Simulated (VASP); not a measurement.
Cu3B:

```
CELL_PARAMETERS angstrom
0.00000 2.98928 2.98928
2.98928 0.00000 2.98928
2.98928 2.98928 0.00000
ATOMIC_POSITIONS crystal
Cu 0.25000 0.25000 0.25000
Cu 0.00000 0.00000 0.00000
Cu 0.75000 0.75000 0.75000
B 0.50000 0.50000 0.50000
```

The cell was generated, and may not be a known phase.

```yaml
Program: VASP 6.6.1
Task: relaxation of cell and atoms
Functional: PBE
Potentials_or_basis: VASP PAW PBE potentials, release 64 (Cu, B)
Cutoff: 600 eV
k_mesh: 6 × 6 × 6
Occupations: gaussian, width 0.2 eV
Spin: no spin polarisation
```

At the start: pressure -22.3 GPa; volume 13.36 Å³/atom.

**Question.** Where does the relaxation end?

**Answer.** Over 3 steps the energy falls by 259.1 meV/atom and the volume is 10.45 Å³/atom (-21.7 %); space group Fm-3m (No. 225, to 0.1 Å) before and after.

Step by step:
```
step  energy change (eV)  largest force (eV/Å)  pressure (GPa)  volume (Å³)
   1              0.0000                0.0000          -22.26        53.42
   2             -1.0057                0.0000            6.80        40.32
   3             -1.0363                0.0000            0.07        41.82
```

Final structure:
```xyz
4
Lattice="0.0000 2.7549 2.7549 2.7549 0.0000 2.7549 2.7549 2.7549 0.0000" Properties=species:S:1:pos:R:3 pbc="T T T"
Cu    1.3774    1.3774    1.3774
Cu    0.0000    0.0000    0.0000
Cu    4.1323    4.1323    4.1323
B     2.7549    2.7549    2.7549
```

Caveat: the volume moved by over 15 % at a fixed basis, so the end points are rough.

The PBE cell relaxation behind this (4 atoms in its input) needed 92 s of wall time on one MPI rank of Intel Xeon 8481C. Command: `mpirun -np 1 vasp_std > vasp.out`. The host was shared with other jobs, which can slow a run.
